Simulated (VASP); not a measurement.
# Ga7As (Pm-3m) in VASP: single point with PBE

Aim: the single point of Ga7As with PBE.

Program: VASP 6.6.1. These are calculated values, not measurements. Logs are shortened: lines on timing, memory, paths and dates and some standing lists are left out, and cuts for length are marked.

**1. The cell of the first run**

It takes space group Pm-3m (No. 221, cubic). The conventional cell has a = 7.358 Å, b = 7.358 Å, c = 7.358 Å, α = 90.00°, β = 90.00°, γ = 90.00°. Ga (site symmetry 4mm) has 1 As at 2.45 Å and 1 Ga at 2.46 Å within 3.2 Å. Within 3.2 Å of As (site symmetry m-3m) lie 6 Ga at 2.45 Å.

The cell was generated, and may not be a known phase.

**2. Single point, PBE**

Contents of INCAR:

```
  ALGO = Normal
  EDIFF = 1E-6
  ENCUT = 500
  GGA = PE
  GGA_COMPAT = False
  ISIF = 2
  ISMEAR = 0
  LASPH = True
  LCHARG = False
  LREAL = False
  LWAVE = False
  NBANDS = 58
  NELM = 120
  PREC = Accurate
  SIGMA = 0.2
```

Contents of KPOINTS:

```
k-points
0
Gamma
  3 3 3
```

Contents of POSCAR:

```
Ga7As
1.0
    7.3579443757      0.0000000000      0.0000000000
    0.0000000000      7.3579443757      0.0000000000
    0.0000000000      0.0000000000      7.3579443757
Ga As
7 1
Direct
    0.1671576453      0.5000000000      0.5000000000
    0.8328423547      0.5000000000      0.5000000000
    0.5000000000      0.1671576453      0.5000000000
    0.5000000000      0.8328423547      0.5000000000
    0.5000000000      0.5000000000      0.1671576453
    0.5000000000      0.5000000000      0.8328423547
    0.0000000000      0.0000000000      0.0000000000
    0.5000000000      0.5000000000      0.5000000000
```

Potentials or basis: VASP PAW PBE potentials, release 64 (Ga_d, As).

Command:

```sh
$ cat potpaw_PBE.64/Ga_d/POTCAR potpaw_PBE.64/As/POTCAR > POTCAR
$ mpirun -np 1 vasp_std > vasp.out
```

OUTCAR:

```text
EDIFF = 1E-6
   ENCUT = 500
   GGA = PE
   ISIF = 2
   ISMEAR = 0
   LASPH = True
   LREAL = False
   NELM = 120
   PREC = Accurate

 ion  position               nearest neighbor table
   1  0.167  0.500  0.500-   8 2.45   2 2.46
   2  0.833  0.500  0.500-   8 2.45   1 2.46
   3  0.500  0.167  0.500-   8 2.45   4 2.46
   4  0.500  0.833  0.500-   8 2.45   3 2.46
   5  0.500  0.500  0.167-   8 2.45   6 2.46
   6  0.500  0.500  0.833-   8 2.45   5 2.46
   7  0.000  0.000  0.000-
   8  0.500  0.500  0.500-   1 2.45   2 2.45   3 2.45   4 2.45   5 2.45   6 2.45

  LATTYP: Found a simple cubic cell.
 ALAT       =     7.3579443757

  Lattice vectors:

 A1 = (   7.3579443757,   0.0000000000,   0.0000000000)
 A2 = (   0.0000000000,   7.3579443757,   0.0000000000)
 A3 = (   0.0000000000,   0.0000000000,   7.3579443757)

Analysis of symmetry for initial positions (statically):
=====================================================================
 Subroutine PRICEL returns:
 Original cell was already a primitive cell.

 Routine SETGRP: Setting up the symmetry group for a
 simple cubic supercell.

 Subroutine GETGRP returns: Found 48 space group operations
 (whereof 48 operations were pure point group operations)
 out of a pool of 48 trial point group operations.

The static configuration has the point symmetry O_h .

Analysis of symmetry for dynamics (positions and initial velocities):
=====================================================================
 Subroutine PRICEL returns:
 Original cell was already a primitive cell.

 Routine SETGRP: Setting up the symmetry group for a
 simple cubic supercell.

 Subroutine GETGRP returns: Found 48 space group operations
 (whereof 48 operations were pure point group operations)
 out of a pool of 48 trial point group operations.

The dynamic configuration has the point symmetry O_h .

 Subroutine INISYM returns: Found 48 space group operations
 (whereof 48 operations are pure point group operations),
 and found     1 'primitive' translations

----------------------------------------------------------------------------------------

                                     Primitive cell

  volume of cell :     398.3543

  direct lattice vectors                    reciprocal lattice vectors
     7.357944376  0.000000000  0.000000000     0.135907524  0.000000000  0.000000000
     0.000000000  7.357944376  0.000000000     0.000000000  0.135907524  0.000000000
     0.000000000  0.000000000  7.357944376     0.000000000  0.000000000  0.135907524

  length of vectors
     7.357944376  7.357944376  7.357944376     0.135907524  0.135907524  0.135907524

  position of ions in fractional coordinates (direct lattice)
     0.167157645  0.500000000  0.500000000
     0.832842355  0.500000000  0.500000000
     0.500000000  0.167157645  0.500000000
     0.500000000  0.832842355  0.500000000
     0.500000000  0.500000000  0.167157645
     0.500000000  0.500000000  0.832842355
     0.000000000  0.000000000  0.000000000
     0.500000000  0.500000000  0.500000000

  ion indices of the primitive-cell ions
   primitive index   ion index
                 1           1
                 2           2
                 3           3
                 4           4
                 5           5
                 6           6
                 7           7
                 8           8

----------------------------------------------------------------------------------------

 KPOINTS: k-points

Automatic generation of k-mesh.
 Grid dimensions read from file:
 generate k-points for:    3    3    3

 Generating k-lattice:

  Cartesian coordinates                     Fractional coordinates (reciprocal lattice)
     0.045302508  0.000000000  0.000000000     0.333333333  0.000000000  0.000000000
     0.000000000  0.045302508  0.000000000     0.000000000  0.333333333  0.000000000
     0.000000000  0.000000000  0.045302508     0.000000000  0.000000000  0.333333333

  Length of vectors
     0.045302508  0.045302508  0.045302508

  Shift w.r.t. Gamma in fractional coordinates (k-lattice)
     0.000000000  0.000000000  0.000000000

 Subroutine IBZKPT returns following result:
 ===========================================

 Found      4 irreducible k-points:

 Following reciprocal coordinates:
            Coordinates               Weight
  0.000000  0.000000  0.000000      1.000000
  0.333333  0.000000  0.000000      6.000000
  0.333333  0.333333  0.000000     12.000000
  0.333333  0.333333  0.333333      8.000000
   k-points           NKPTS =      4   k-points in BZ     NKDIM =      4   number of bands    NBANDS=     58
   number of dos      NEDOS =    301   number of ions     NIONS =      8
   total plane-waves  NPLWV = 157464
   dimension x,y,z NGX =    54 NGY =   54 NGZ =   54
   dimension x,y,z NGXF=   108 NGYF=  108 NGZF=  108
   ions per type =               7   1
   NGX,Y,Z   is equivalent  to a cutoff of  12.20, 12.20, 12.20 a.u.
   NGXF,Y,Z  is equivalent  to a cutoff of  24.40, 24.40, 24.40 a.u.
 SYSTEM =  unknown system
   PREC   = accura    normal or accurate (medium, high low for compatibility)
   ISTART =      0    job   : 0-new  1-cont  2-samecut
   ICHARG =      2    charge: 1-file 2-atom 10-const
   ISPIN  =      1    spin polarized calculation?
   LNONCOLLINEAR =      F non collinear calculations
   LSORBIT =      F    spin-orbit coupling
   LASPH  =      T    aspherical Exc in radial PAW
   ENCUT  =  500.0 eV  36.75 Ry    6.06 a.u.  13.42 13.42 13.42*2*pi/ulx,y,z
   NELM   =    120;   NELMIN=  2; NELMDL= -5     # of ELM steps
   EDIFF  = 0.1E-05   stopping-criterion for ELM
   LREAL  =      F    real-space projection
   EDIFFG = 0.1E-04   stopping-criterion for IOM
   NSW    =      0    number of steps for IOM
   IBRION =     -1    ionic relax: 0-MD 1-quasi-New 2-CG
   NFREE  =      0    steps in history (QN), initial steepest desc. (CG)
   ISIF   =      2    stress and relaxation
   ISYM   =      2    0-nonsym 1-usesym 2-fastsym
   POTIM  = 0.5000    time-step for ionic-motion
   TEBEG  =    0.0;   TEEND  =   0.0 temperature during run
   PSTRESS=    0.0 pullay stress
   NELECT =      96.0000    total number of electrons
   NUPDOWN=      -1.0000    fix difference up-down
   EMIN   =  10.00;   EMAX   =-10.00  energy-range for DOS
   EFERMI =   0.00;   METHOD = LEGACY
   ISMEAR =     0;   SIGMA  =   0.20  broadening in eV -4-tet -1-fermi 0-gaus
   EFERMI_NEDOS =   21; number of points for ismear=-14 and -15
   IALGO  =     38    algorithm
   IMIX   =      4    mixing-type and parameters
     AMIX     =   0.40;   BMIX     =  1.00
     AMIX_MAG =   1.60;   BMIX_MAG =  1.00
  volume/ion in A,a.u.               =      49.79       336.03
  Fermi-wavevector in a.u.,A,eV,Ry     =   1.018768  1.925193 14.121334  1.037889
  Thomas-Fermi vector in A             =   2.152244
   LORBIT       =      0    0 simple, 1 ext, 2 COOP (PROOUT), +10 PAW based schemes
   GGA     = PE    functional components
   LHFCALC =     F    Hartree Fock is set to
   AEXX    =    0.0000 exact exchange contribution
   IVDW    =     0    specifies the selected vdW correction
   LEPSILON=     F    determine dielectric tensor
   LRPA    =     F    only Hartree local field effects (RPA)
 non-spin polarized calculation
 Gauss-broadening in eV      SIGMA  =   0.20
  energy-cutoff  :      500.00
  volume of cell :      398.35
 maximum number of plane-waves:     10125
 NGX is ok and might be reduce to    54

 number of electron      96.0000183 magnetization

 Free energy of the ion-electron system (eV)
  ---------------------------------------------------
  ext. energy  EPLUGINS =         0.00000000
  ---------------------------------------------------
  free energy    TOTEN  =       -17.71674226 eV

  energy without entropy =      -17.62796189  energy(sigma->0) =      -17.67235207

 E-fermi :   0.1177     XC(G=0):  -6.3183

 val. band max:        0.0992485699   @ k =   0.3333   0.3333   0.0000
 cond. band min:       0.1760479787   @ k =   0.0000   0.0000   0.0000
 fundamental gap:      0.0767994089
 Fermi energy:         0.1177068466

 k-point     1 :       0.0000    0.0000    0.0000
  band No.  band energies     occupation
      1     -16.4796      2.00000
      2     -16.4796      2.00000
      3     -16.4793      2.00000
      4     -16.4793      2.00000
      5     -16.4793      2.00000
      6     -15.6293      2.00000
[... 50 lines left out ...]
     57       1.6618      0.00000
     58       1.6661      0.00000

 k-point     2 :       0.3333    0.0000    0.0000
  band No.  band energies     occupation
      1     -16.4796      2.00000
      2     -16.4796      2.00000
      3     -16.4793      2.00000
      4     -16.4793      2.00000
      5     -16.4793      2.00000
      6     -15.5865      2.00000
[... 50 lines left out ...]
     57       1.6700      0.00000
     58       2.1655      0.00000

 k-point     3 :       0.3333    0.3333    0.0000
  band No.  band energies     occupation
      1     -16.4796      2.00000
      2     -16.4796      2.00000
      3     -16.4793      2.00000
      4     -16.4793      2.00000
      5     -16.4793      2.00000
      6     -15.5371      2.00000
[... 50 lines left out ...]
     57       2.3306      0.00000
     58       2.5764      0.00000

 k-point     4 :       0.3333    0.3333    0.3333
  band No.  band energies     occupation
      1     -16.4796      2.00000
      2     -16.4796      2.00000
      3     -16.4793      2.00000
      4     -16.4793      2.00000
      5     -16.4793      2.00000
      6     -15.4792      2.00000
[... 50 lines left out ...]
     57       2.7578      0.00000
     58       2.7578      0.00000

------------------------ aborting loop because EDIFF is reached ----------------------------------------

  FORCE on cell =-STRESS in cart. coord.  units (eV):
  Direction    XX          YY          ZZ          XY          YZ          ZX
  --------------------------------------------------------------------------------------
  -------------------------------------------------------------------------------------
  Total        1.4031581      1.4031581      1.4031581      0.0000000      0.0000000     -0.0000000
  in kB        5.6434892      5.6434892      5.6434892      0.0000000      0.0000000     -0.0000000
  external PRESSURE =       5.6434892 kB  Pullay stress =       0.0000000 kB

 VOLUME and BASIS-vectors are now :
 -----------------------------------------------------------------------------
  energy-cutoff  :      500.00
  volume of cell :      398.35
      direct lattice vectors                 reciprocal lattice vectors
     7.357944376  0.000000000  0.000000000     0.135907524  0.000000000  0.000000000
     0.000000000  7.357944376  0.000000000     0.000000000  0.135907524  0.000000000
     0.000000000  0.000000000  7.357944376     0.000000000  0.000000000  0.135907524

 POSITION                                       TOTAL-FORCE (eV/Angst)
 -----------------------------------------------------------------------------------
      1.22994      3.67897      3.67897        -0.035069     -0.000000      0.000000
      6.12801      3.67897      3.67897         0.035069      0.000000     -0.000000
      3.67897      1.22994      3.67897        -0.000000     -0.035069      0.000000
      3.67897      6.12801      3.67897         0.000000      0.035069     -0.000000
      3.67897      3.67897      1.22994         0.000000      0.000000     -0.035069
      3.67897      3.67897      6.12801         0.000000     -0.000000      0.035069
      0.00000      0.00000      0.00000         0.000000      0.000000      0.000000
      3.67897      3.67897      3.67897         0.000000      0.000000      0.000000
 -----------------------------------------------------------------------------------
    total drift:                                0.000000      0.000000     -0.000000

  FREE ENERGIE OF THE ION-ELECTRON SYSTEM (eV)
  ---------------------------------------------------
  free  energy   TOTEN  =       -17.7167422597 eV

  energy  without entropy=      -17.6279618891  energy(sigma->0) =      -17.67235207
```

It took 2.1 min on 1 thread of Intel Xeon 8481C, shared host; peak memory 0.42 GiB.

What came out:

```
Free energy            : -17.7167 eV
Pressure               : 0.6 GPa
Largest force          : 0.035 eV/Å
Band gap on the k mesh : zero (bands 48 and 49 overlap by 1.45 eV)
```

Forces on the atoms (eV/Å):
```
Ga  -0.035  0.000  0.000
Ga   0.035  0.000  0.000
Ga   0.000 -0.035  0.000
Ga   0.000  0.035  0.000
Ga   0.000  0.000 -0.035
Ga   0.000  0.000  0.035
Ga   0.000  0.000  0.000
As   0.000  0.000  0.000
```

The gap in the log of VASP goes by the Fermi energy; the results here count the filled bands.